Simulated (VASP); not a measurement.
# AlNi3 (R-3m) in VASP: notebook, part 2 of 2

VASP 6.6.1. The steps go on from the part before.

### Step 4. Single point, PBEsol (10.26 Å³/atom)

The input, INCAR:

```
PREC = Accurate
ENCUT = 520
EDIFF = 1E-6
ISMEAR = 0
SIGMA = 0.15
LREAL = F
LASPH = T
NELM = 80
ALGO = Fast
ISIF = 2
LWAVE = F
LCHARG = F
GGA = PS
NBANDS = 24
```

The input, KPOINTS:

```
Automatic mesh
0
Gamma
  14 14 14
```

The input, POSCAR:

```
AlNi3
1.0
    0.3428038407      2.9189850081      2.9189850081
    2.9189850081      0.3428038407      2.9189850081
    2.9189850081      2.9189850081      0.3428038407
Al Ni
1 3
Direct
    0.5000000000      0.5000000000      0.5000000000
    0.2500000000      0.2500000000      0.2500000000
    0.0000000000      0.0000000000      0.0000000000
    0.7500000000      0.7500000000      0.7500000000
```

Potentials or basis: VASP PAW PBE potentials, release 64 (Al, Ni).

Launch:

```
cat potpaw_PBE.64/Al/POTCAR potpaw_PBE.64/Ni/POTCAR > POTCAR
mpirun -np 1 vasp_std > vasp.out
```

OUTCAR:

```text
PREC = Accurate
   ENCUT = 520
   EDIFF = 1E-6
   ISMEAR = 0
   LREAL = F
   LASPH = T
   NELM = 80
   ISIF = 2
   GGA = PS

 ion  position               nearest neighbor table
   1  0.500  0.500  0.500-   2 2.28   2 2.28   4 2.28   4 2.28   2 2.28   4 2.28   4 2.68   2 2.68
                             3 2.76   3 2.76   3 2.76   3 2.76   3 2.76   3 2.76
   2  0.250  0.250  0.250-   3 2.28   3 2.28   1 2.28   1 2.28   3 2.28   1 2.28   3 2.68   1 2.68
                             4 2.76   4 2.76   4 2.76   4 2.76   4 2.76   4 2.76
   3  0.000  0.000  0.000-   4 2.28   4 2.28   2 2.28   2 2.28   4 2.28   2 2.28   4 2.68   2 2.68
                             1 2.76   1 2.76   1 2.76   1 2.76   1 2.76   1 2.76
   4  0.750  0.750  0.750-   1 2.28   1 2.28   3 2.28   3 2.28   1 2.28   3 2.28   3 2.68   1 2.68
                             2 2.76   2 2.76   2 2.76   2 2.76   2 2.76   2 2.76

  LATTYP: Found a trigonal (rhomboedric) cell.
 ALAT       =     4.1422773239
 COS(alpha) =     0.6132106929

  Lattice vectors:

 A1 = (   0.3428038407,   2.9189850081,   2.9189850081)
 A2 = (   2.9189850081,   0.3428038407,   2.9189850081)
 A3 = (   2.9189850081,   2.9189850081,   0.3428038407)
[... 179 lines left out ...]

 E-fermi :  10.8285     XC(G=0): -13.3322

 val. band max:       10.8270196847   @ k =  -0.2143  -0.4286   0.1429
 cond. band min:      10.8286395066   @ k =  -0.4286   0.2143   0.1429
 fundamental gap:      0.0016198219
 Fermi energy:        10.8285146067

 k-point     1 :       0.0000    0.0000    0.0000
  band No.  band energies     occupation
      1       0.1166      2.00000
      2       6.6179      2.00000
      3       6.8141      2.00000
      4       6.8141      2.00000
      5       7.1897      2.00000
      6       7.1897      2.00000
[... 637 lines left out ...]
     23      19.2401      0.00000
     24      20.0969      0.00000

 [... further k-points ...]

------------------------ aborting loop because EDIFF is reached ----------------------------------------

  FORCE on cell =-STRESS in cart. coord.  units (eV):
  Direction    XX          YY          ZZ          XY          YZ          ZX
  --------------------------------------------------------------------------------------
  -------------------------------------------------------------------------------------
  Total        5.8019613      5.8019613      5.8019613     -3.9725116     -3.9725116     -3.9725116
  in kB      226.6155756    226.6155756    226.6155756   -155.1601162   -155.1601162   -155.1601162
  external PRESSURE =     226.6155756 kB  Pullay stress =       0.0000000 kB

 VOLUME and BASIS-vectors are now :
 -----------------------------------------------------------------------------
  energy-cutoff  :      520.00
  volume of cell :       41.02
      direct lattice vectors                 reciprocal lattice vectors
     0.342803841  2.918985008  2.918985008    -0.204850293  0.183321165  0.183321165
     2.918985008  0.342803841  2.918985008     0.183321165 -0.204850293  0.183321165
     2.918985008  2.918985008  0.342803841     0.183321165  0.183321165 -0.204850293

 POSITION                                       TOTAL-FORCE (eV/Angst)
 -----------------------------------------------------------------------------------
      3.09039      3.09039      3.09039        -0.000000      0.000000      0.000000
      1.54519      1.54519      1.54519        -0.089689     -0.089689     -0.089689
      0.00000      0.00000      0.00000        -0.000000      0.000000     -0.000000
      4.63558      4.63558      4.63558         0.089689      0.089689      0.089689
 -----------------------------------------------------------------------------------
    total drift:                                0.000000     -0.000000      0.000000

  FREE ENERGIE OF THE ION-ELECTRON SYSTEM (eV)
  ---------------------------------------------------
  free  energy   TOTEN  =       -23.1210894139 eV

  energy  without entropy=      -23.0931197460  energy(sigma->0) =      -23.10710458
```

stdout:

```text
POSCAR found type information on POSCAR AlNi
 POSCAR found :  2 types and       4 ions
 scaLAPACK will be used
 -----------------------------------------------------------------------------
|                                                                             |
|                                                                             |
|     You enforced a specific xc type in the INCAR file but a different       |
|     I HOPE YOU KNOW WHAT YOU ARE DOING!                                     |
|                                                                             |
 -----------------------------------------------------------------------------

 LDA part: xc-table for (Slater+PW92), standard interpolation
 POSCAR, INCAR and KPOINTS ok, starting setup
 FFT: planning ... GRIDC
 FFT: planning ... GRID_SOFT
 FFT: planning ... GRID
 WAVECAR not read
 entering main loop
```

Wall time 3.7 min (1 thread of Intel Xeon Platinum 8488C (Sapphire Rapids), shared host); peak memory 0.36 GiB.

Results:

```
Free energy            : -23.1211 eV
Pressure               : 22.7 GPa
Largest force          : 0.155 eV/Å
Band gap on the k mesh : zero (an odd number of electrons rules out a gap without spin polarisation)
```

Forces on the atoms (eV/Å):
```
Al   0.000  0.000  0.000
Ni  -0.090 -0.090 -0.090
Ni   0.000  0.000  0.000
Ni   0.090  0.090  0.090
```

Stress tensor (GPa, compression positive):
```
 22.66 -15.52 -15.52
-15.52  22.66 -15.52
-15.52 -15.52  22.66
```

Caveat: the cell stands under pressure; the PAW data sets were made with another functional, which shifts forces and pressure a little. Spin polarisation is off, so any magnetic state and its effect on volume and gap are missing.

### Step 5. Single point, PBEsol (10.25 Å³/atom)

The input, INCAR:

```
SYSTEM = AlNi3
  ALGO = Fast
  EDIFF = 1E-7
  ENCUT = 520
  GGA = PS
  ISIF = 2
  ISMEAR = 0
  LASPH = .TRUE.
  LCHARG = .FALSE.
  LREAL = .FALSE.
  LWAVE = .FALSE.
  NBANDS = 24
  NELM = 100
  PREC = Accurate
  SIGMA = 0.15
```

The input, KPOINTS:

```
k-points
0
G
  14 14 14
  0 0 0
```

The input, POSCAR:

```
AlNi3
1.0
    0.2724118814      2.8800559281      2.8800559281
    2.8800559281      0.2724118814      2.8800559281
    2.8800559281      2.8800559281      0.2724118814
Al Ni
1 3
Direct
    0.5000000000      0.5000000000      0.5000000000
    0.2500000000      0.2500000000      0.2500000000
    0.0000000000      0.0000000000      0.0000000000
    0.7500000000      0.7500000000      0.7500000000
```

Launch:

```
cat potpaw_PBE.64/Al/POTCAR potpaw_PBE.64/Ni/POTCAR > POTCAR
mpirun -np 1 vasp_std > vasp.out
```

Wall time 4.8 min (1 thread of Intel Xeon Platinum 8488C (Sapphire Rapids), shared host); peak memory 0.35 GiB.

The run converged. Its results:

| Property | Result |
| --- | --- |
| Free energy | -23.3930 eV |
| Pressure | 20.3 GPa |
| Largest force | 0.146 eV/Å |
| Band gap on the k mesh | zero (an odd number of electrons rules out a gap without spin polarisation) |

Forces in eV/Å, atoms in the order of the input:
```
Al   0.000  0.000  0.000
Ni  -0.084 -0.084 -0.084
Ni   0.000  0.000  0.000
Ni   0.084  0.084  0.084
```

Stress tensor (GPa, compression positive):
```
 20.32 -13.55 -13.55
-13.55  20.32 -13.55
-13.55 -13.55  20.32
```

Levels at points of the mesh, in eV from the Fermi level:
| k point | band 12 | band 13 | band 14 | band 15 | band 16 | band 17 | band 18 | band 19 | band 20 | band 21 |
| --- | --- | --- | --- | --- | --- | --- | --- | --- | --- | --- |
| (0.00, 0.00, 0.00) | -1.01 | -0.67 | -0.67 | -0.42 | -0.42 | 3.81 | 4.86 | 6.44 | 6.44 | 6.77 |
| (0.50, 0.00, 0.00) | -1.80 | -0.99 | -0.56 | -0.56 | -0.47 | -0.14 | 3.74 | 4.37 | 4.50 | 5.13 |
| (0.50, 0.50, 0.00) | -1.24 | -0.80 | -0.70 | -0.58 | -0.52 | -0.30 | -0.25 | -0.03 | 4.02 | 5.86 |
| (0.50, 0.50, 0.50) | -1.86 | -0.59 | -0.59 | -0.42 | -0.42 | -0.18 | 5.43 | 5.43 | 6.00 | 6.00 |

Caveat: the cell stands under pressure; the PAW data sets were made with another functional, which shifts forces and pressure a little. Spin polarisation is off, so any magnetic state and its effect on volume and gap are missing.

### Step 6. Overview

| cell | further INCAR settings | gap on the mesh (eV) | pressure (GPa) | largest force (eV/Å) |
| --- | --- | --- | --- | --- |
| a = 3.743 Å, angles 64.9°, 4 atoms | ALGO = Fast; EDIFF = 1e-06; NBANDS = 24 | none | 19.1 | 0.22 |
| a = 3.671 Å, angles 68.1°, 4 atoms | ALGO = Fast; EDIFF = 1e-06; NBANDS = 24 | none | 26.2 | 0.41 |
| a = 4.142 Å, angles 52.2°, 4 atoms | ALGO = Fast; EDIFF = 1e-06; NBANDS = 24 | none | 22.7 | 0.16 |
| a = 4.082 Å, angles 53.7°, 4 atoms | ALGO = Fast; EDIFF = 1e-07; NBANDS = 24 | none | 20.3 | 0.15 |

Alike in all rows: task single point; level PBEsol; potentials or basis VASP PAW PBE potentials, release 64 (Al, Ni); no spin polarisation; k mesh 14 × 14 × 14; cutoff (eV) 520; smearing gaussian 0.15 eV.

Caveats: the cell stands under pressure; the PAW data sets were made with another functional, which shifts forces and pressure a little.

Total energies depend on the potentials used, so only differences within one code and one set of settings carry meaning.
